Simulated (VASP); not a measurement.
# Sn in VASP: single point with PBE

Aim: the single point of Sn with PBE.

Program: VASP 6.6.1. These are calculated values, not measurements. Logs are shortened: lines on timing, memory, paths and dates and some standing lists are left out, and cuts for length are marked.

## Step 1: The cell of the first run

The cell holds a sublattice, 3 atoms: a = 7.699 Å, b = 7.699 Å, c = 4.216 Å, α = 90.00°, β = 90.00°, γ = 120.00°.

## Step 2: Single point, PBE

The input, INCAR:

```
PREC = Accurate
ENCUT = 400
EDIFF = 1E-6
ISMEAR = 0
SIGMA = 0.1
LREAL = F
LASPH = T
NELM = 120
ALGO = Normal
ISIF = 2
LWAVE = F
LCHARG = T
GGA = PE
LELF = T
LVHAR = T
NBANDS = 28
GGA_COMPAT = F
```

The input, KPOINTS:

```
regular mesh
0
Gamma
  6 6 8
```

The input, POSCAR:

```
Sn
1.0
    7.6985184583      0.0000000000      0.0000000000
   -3.8492592291      6.6671125564      0.0000000000
    0.0000000000      0.0000000000      4.2164050000
Sn
3
Direct
    0.7533487500      0.7533487500      0.5000000000
    0.0000000000      0.2466512500      0.5000000000
    0.2466512500      0.0000000000      0.5000000000
```

Potentials or basis: VASP PAW PBE potentials, release 64 (Sn_d).

On the command line:

```sh
$ cat potpaw_PBE.64/Sn_d/POTCAR > POTCAR
$ mpirun -np 1 vasp_std > vasp.out
```

OUTCAR:

```text
PREC = Accurate
   ENCUT = 400
   EDIFF = 1E-6
   ISMEAR = 0
   LREAL = F
   LASPH = T
   NELM = 120
   ISIF = 2
   GGA = PE

 ion  position               nearest neighbor table
   1  0.753  0.753  0.500-   2 3.29   3 3.29
   2  0.000  0.247  0.500-   3 3.29   1 3.29
   3  0.247  0.000  0.500-   2 3.29   1 3.29

  LATTYP: Found a hexagonal cell.
 ALAT       =     7.6985184583
 C/A-ratio  =     0.5476904450

  Lattice vectors:

 A1 = (   7.6985184583,   0.0000000000,   0.0000000000)
 A2 = (  -3.8492592291,   6.6671125564,   0.0000000000)
 A3 = (   0.0000000000,   0.0000000000,   4.2164050000)

Analysis of symmetry for initial positions (statically):
=====================================================================
 Subroutine PRICEL returns:
 Original cell was already a primitive cell.

 Routine SETGRP: Setting up the symmetry group for a
 hexagonal supercell.

 Subroutine GETGRP returns: Found 12 space group operations
 (whereof 12 operations were pure point group operations)
 out of a pool of 24 trial point group operations.

The static configuration has the point symmetry D_3h.

Analysis of symmetry for dynamics (positions and initial velocities):
=====================================================================
 Subroutine PRICEL returns:
 Original cell was already a primitive cell.

 Routine SETGRP: Setting up the symmetry group for a
 hexagonal supercell.

 Subroutine GETGRP returns: Found 12 space group operations
 (whereof 12 operations were pure point group operations)
 out of a pool of 24 trial point group operations.

The dynamic configuration has the point symmetry D_3h.

 Subroutine INISYM returns: Found 12 space group operations
 (whereof 12 operations are pure point group operations),
 and found     1 'primitive' translations

----------------------------------------------------------------------------------------

                                     Primitive cell

  volume of cell :     216.4150

  direct lattice vectors                    reciprocal lattice vectors
     7.698518458  0.000000000  0.000000000     0.129895123  0.074994984  0.000000000
    -3.849259229  6.667112556  0.000000000     0.000000000  0.149989968  0.000000000
     0.000000000  0.000000000  4.216405000     0.000000000  0.000000000  0.237168868

  length of vectors
[... 75 lines left out ...]
   PREC   = accura    normal or accurate (medium, high low for compatibility)
   ISTART =      0    job   : 0-new  1-cont  2-samecut
   ICHARG =      2    charge: 1-file 2-atom 10-const
   ISPIN  =      1    spin polarized calculation?
   LNONCOLLINEAR =      F non collinear calculations
   LSORBIT =      F    spin-orbit coupling
   LASPH  =      T    aspherical Exc in radial PAW
   ENCUT  =  400.0 eV  29.40 Ry    5.42 a.u.  12.55 12.55  6.88*2*pi/ulx,y,z
   NELM   =    120;   NELMIN=  2; NELMDL= -5     # of ELM steps
   EDIFF  = 0.1E-05   stopping-criterion for ELM
   LREAL  =      F    real-space projection
   EDIFFG = 0.1E-04   stopping-criterion for IOM
   NSW    =      0    number of steps for IOM
   IBRION =     -1    ionic relax: 0-MD 1-quasi-New 2-CG
   NFREE  =      0    steps in history (QN), initial steepest desc. (CG)
   ISIF   =      2    stress and relaxation
   ISYM   =      2    0-nonsym 1-usesym 2-fastsym
   POTIM  = 0.5000    time-step for ionic-motion
   TEBEG  =    0.0;   TEEND  =   0.0 temperature during run
   PSTRESS=    0.0 pullay stress
   NELECT =      42.0000    total number of electrons
   NUPDOWN=      -1.0000    fix difference up-down
   EMIN   =  10.00;   EMAX   =-10.00  energy-range for DOS
   EFERMI =   0.00;   METHOD = LEGACY
   ISMEAR =     0;   SIGMA  =   0.10  broadening in eV -4-tet -1-fermi 0-gaus
   EFERMI_NEDOS =   21; number of points for ismear=-14 and -15
   IALGO  =     38    algorithm
   IMIX   =      4    mixing-type and parameters
     AMIX     =   0.40;   BMIX     =  1.00
     AMIX_MAG =   1.60;   BMIX_MAG =  1.00
  volume/ion in A,a.u.               =      72.14       486.81
  Fermi-wavevector in a.u.,A,eV,Ry     =   0.947826  1.791132 12.223135  0.898375
  Thomas-Fermi vector in A             =   2.075957
   LORBIT       =      0    0 simple, 1 ext, 2 COOP (PROOUT), +10 PAW based schemes
   GGA     = PE    functional components
   LHFCALC =     F    Hartree Fock is set to
   AEXX    =    0.0000 exact exchange contribution
   IVDW    =     0    specifies the selected vdW correction
   LEPSILON=     F    determine dielectric tensor
   LRPA    =     F    only Hartree local field effects (RPA)
 non-spin polarized calculation
 Gauss-broadening in eV      SIGMA  =   0.10
  energy-cutoff  :      400.00
  volume of cell :      216.41
 maximum number of plane-waves:      3968
   NGX = 25   NGY = 25   NGZ = 13

 number of electron      42.0000006 magnetization

 Free energy of the ion-electron system (eV)
  ---------------------------------------------------
  ext. energy  EPLUGINS =         0.00000000
  ---------------------------------------------------
  free energy    TOTEN  =        -7.71050608 eV

  energy without entropy =       -7.67625875  energy(sigma->0) =       -7.69338242

 E-fermi :   0.3154     XC(G=0):  -6.1417

 val. band max:        0.3125349849   @ k =   0.3333   0.1667   0.3750
 cond. band min:       0.3163699891   @ k =   0.5000   0.0000   0.5000
 fundamental gap:      0.0038350042
 Fermi energy:         0.3154361287

 k-point     1 :       0.0000    0.0000    0.0000
  band No.  band energies     occupation
      1     -21.1310      2.00000
      2     -21.1094      2.00000
      3     -21.1094      2.00000
      4     -21.0986      2.00000
      5     -21.0986      2.00000
      6     -21.0841      2.00000
[... 733 lines left out ...]
     27       3.9110      0.00000
     28       4.8899      0.00000

 [... further k-points ...]
[... 5 lines left out ...]
  --------------------------------------------------------------------------------------
  -------------------------------------------------------------------------------------
  Total       -4.7241589     -4.7241589     -4.4014399     -0.0000000      0.0000000      0.0000000
  in kB      -34.9742021    -34.9742021    -32.5850281     -0.0000000      0.0000000      0.0000000
  external PRESSURE =     -34.1778107 kB  Pullay stress =       0.0000000 kB

 VOLUME and BASIS-vectors are now :
 -----------------------------------------------------------------------------
  energy-cutoff  :      400.00
  volume of cell :      216.41
      direct lattice vectors                 reciprocal lattice vectors
     7.698518458  0.000000000  0.000000000     0.129895123  0.074994984  0.000000000
    -3.849259229  6.667112556  0.000000000     0.000000000  0.149989968  0.000000000
     0.000000000  0.000000000  4.216405000     0.000000000  0.000000000  0.237168868

 POSITION                                       TOTAL-FORCE (eV/Angst)
 -----------------------------------------------------------------------------------
      2.89983      5.02266      2.10820         0.524885      0.909128     -0.000000
     -0.94942      1.64445      2.10820         0.524885     -0.909128     -0.000000
      1.89885      0.00000      2.10820        -1.049771     -0.000000      0.000000
 -----------------------------------------------------------------------------------
    total drift:                               -0.000000     -0.000000     -0.000000

  FREE ENERGIE OF THE ION-ELECTRON SYSTEM (eV)
  ---------------------------------------------------
  free  energy   TOTEN  =        -7.7105060818 eV

  energy  without entropy=       -7.6762587509  energy(sigma->0) =       -7.69338242
```

Run time: 2.5 min. Hardware: 1 thread of AMD EPYC 7R13, shared host; peak memory 0.27 GiB.

What came out:

- Free energy: -7.7105 eV
- Pressure: -3.4 GPa
- Largest force: 1.050 eV/Å
- Band gap on the k mesh: zero (band 21 reaches 0.43 eV, above the bottom of band 22 at 0.02 eV)

Forces in eV/Å, atoms in the order of the input:
```
Sn   0.525  0.909  0.000
Sn   0.525 -0.909  0.000
Sn  -1.050  0.000  0.000
```

Caveat: spin-orbit coupling is left out, which moves the levels of the heavy elements.
